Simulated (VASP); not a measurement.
Co:

```
Co
1.0
     0.00000    2.42848    2.42848
     2.42848    0.00000    2.42848
     2.42848    2.42848    0.00000
Co
2
Cartesian
  0.6071 0.6071 0.6071
  4.2498 4.2498 4.2498
```

This cell differs from its parent crystal: volume scaled by 1.04.

Base run:

- Program: VASP 6.6.1
- Functional: LDA
- Potentials or basis: VASP PAW LDA potentials, release 64 (Co)
- Cutoff: 520 eV
- k mesh: 13 × 13 × 13
- Occupations: fermi-dirac, width 0.1 eV
- Spin: no spin polarisation

Its results: band gap on the k mesh zero (band 9 reaches 6.92 eV, above the bottom of band 10 at 6.05 eV); pressure -7.2 GPa.

Q: The run is repeated on the same cell with these changes: potentials or basis from VASP PAW LDA potentials, release 64 (Co) to VASP PAW LDA potentials, release 64 (Co_sv); cutoff from 520 eV to 600 eV; further incar settings from ALGO = Normal; EDIFF = 1e-07; NBANDS = 16 to ALGO = Normal; EDIFF = 1e-06; NBANDS = 24; valence electrons from 18 to 34. What comes out?

A: Band gap on the k mesh zero (band 17 reaches 8.16 eV, above the bottom of band 18 at 7.28 eV); pressure -8.5 GPa.

Caveats: the run has no spin polarisation.

Run times: of two timed runs behind this (LDA single point; inputs of 2 atoms), the shorter took 41 s of wall time and the longer 44 s, on one MPI rank of AMD EPYC 7R43 (Zen 3) or Intel Xeon Platinum 8488C (Sapphire Rapids). Launch command: `mpirun -np 1 vasp_std > vasp.out`. The hosts were shared with other jobs, which can slow a run.
